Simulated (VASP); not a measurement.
A run of VASP 6.6.1:

File POSCAR:

```
Hf8CuO16
1.0
   -0.8929106200      5.2124939800      5.2775973300
    4.2687115500      0.0000000000      5.2725637200
    5.1616221700      5.2124939800     -0.0050336100
Hf O Cu
8 16 1
Direct
    0.4474176400      0.2770606000      0.0019462100
    0.9453744700      0.7683371900      0.5096667500
    0.0062788000      0.7852632300      0.9474664400
    0.5154929500      0.2780992100      0.4439285600
    0.0571595700      0.2361800300      0.4884605000
    0.5740820400      0.7341155200      0.9678833300
    0.4985390400      0.7210967800      0.5593041700
    0.9888396700      0.2155034300      0.0629015100
    0.1315699700      0.8489492900      0.6149792200
    0.6331250400      0.3486500000      0.1072853900
    0.1143843200      0.4140292800      0.1312393000
    0.6086491000      0.9195477700      0.6309147500
    0.3700415200      0.6605421700      0.8903122400
    0.8448466700      0.1856526800      0.3966188100
    0.3950473700      0.0836640800      0.3635688600
    0.8984301400      0.5841823000      0.8644706900
    0.3174284300      0.0530009500     -0.0085765400
    0.8034800400      0.5255003500      0.5567243300
    0.0489910100      0.1233366400      0.8028714900
    0.5636780800      0.6353550000      0.2893517600
    0.2020269600      0.4750620700      0.4457205700
    0.7015314300      0.9837641300      0.9349403300
    0.4497197600      0.3945042500      0.6896861400
    0.9227441700      0.8883335100      0.2030815200
    0.2735971300      0.8621818700      0.2863567600
```

File INCAR.step1:

```
SYSTEM = Hf8CuO16
PREC     = Accurate       ! precision mode
ENCUT    = 580            ! plane-wave cutoff, eV
EDIFF    = 1E-5           ! SCF threshold, eV
ISMEAR   = -1             ! smearing method
SIGMA    = 0.01           ! smearing width, eV
LREAL    = .FALSE.        ! projectors in reciprocal space
LASPH    = .TRUE.         ! aspherical terms in the spheres
NELM     = 200            ! most SCF steps
ALGO     = Normal         ! electronic algorithm
ISIF     = 2              ! what is computed and relaxed
LWAVE    = .TRUE.         ! write WAVECAR
LCHARG   = .FALSE.        ! write CHGCAR
ISPIN    = 2              ! spin polarisation
MAGMOM   = 0 0.09 0.02 0.01 0.01 0.01 0 0.03 0.06 0 0 0 0 0.04 0 0.01 0.09 0 0 0 0.01 0 0 0.02 0.09 ! initial moments
LORBIT   = 11             ! projections on sites
NUPDOWN  = 1.0            ! fixed moment
LMAXMIX  = 4              ! l up to which the mixer works
NBANDS   = 116            ! bands
GGA      = PE             ! functional
GGA_COMPAT= .FALSE.
```

Contents of INCAR.step2:

```
SYSTEM = Hf8CuO16
PREC     = Accurate       ! precision mode
ENCUT    = 580            ! plane-wave cutoff, eV
EDIFF    = 1E-6           ! SCF threshold, eV
ISMEAR   = -1             ! smearing method
SIGMA    = 0.01           ! smearing width, eV
LREAL    = .FALSE.        ! projectors in reciprocal space
LASPH    = .TRUE.         ! aspherical terms in the spheres
NELM     = 200            ! most SCF steps
ALGO     = Normal         ! electronic algorithm
ISIF     = 2              ! what is computed and relaxed
LWAVE    = .FALSE.        ! write WAVECAR
LCHARG   = .FALSE.        ! write CHGCAR
ISPIN    = 2              ! spin polarisation
MAGMOM   = 0 0.09 0.02 0.01 0.01 0.01 0 0.03 0.06 0 0 0 0 0.04 0 0.01 0.09 0 0 0 0.01 0 0 0.02 0.09 ! initial moments
LORBIT   = 11             ! projections on sites
NUPDOWN  = 1.0            ! fixed moment
LMAXMIX  = 4              ! l up to which the mixer works
METAGGA  = R2SCAN         ! meta-GGA
LHFCALC  = .TRUE.         ! exact exchange
AEXX     = 0.1            ! exact-exchange fraction
LMIXTAU  = .TRUE.       
PRECFOCK = Fast         
NBANDS   = 116            ! bands
ISTART   = 1            
GGA_COMPAT= .FALSE.
```

Contents of KPOINTS:

```
regular mesh
0
G
  1 1 1
  0 0 0
```

Potentials or basis: VASP PAW PBE potentials, release 64 (Hf_pv, O, Cu).

Run with:

```console
$ cat potpaw_PBE.64/Hf_pv/POTCAR potpaw_PBE.64/O/POTCAR potpaw_PBE.64/Cu/POTCAR > POTCAR
$ cp INCAR.step1 INCAR
$ mpirun -np 1 vasp_gam > vasp.out
$ cp INCAR.step2 INCAR
$ mpirun -np 1 vasp_gam > vasp.out
```

Hardware: 1 thread of Intel Xeon 8259CL (shared host).

Task: Estimate the wall time of this run.

Result: Run time: 21 min on 1 thread of Intel Xeon 8259CL (shared host), peak memory 0.74 GiB. Counts: k points 1.
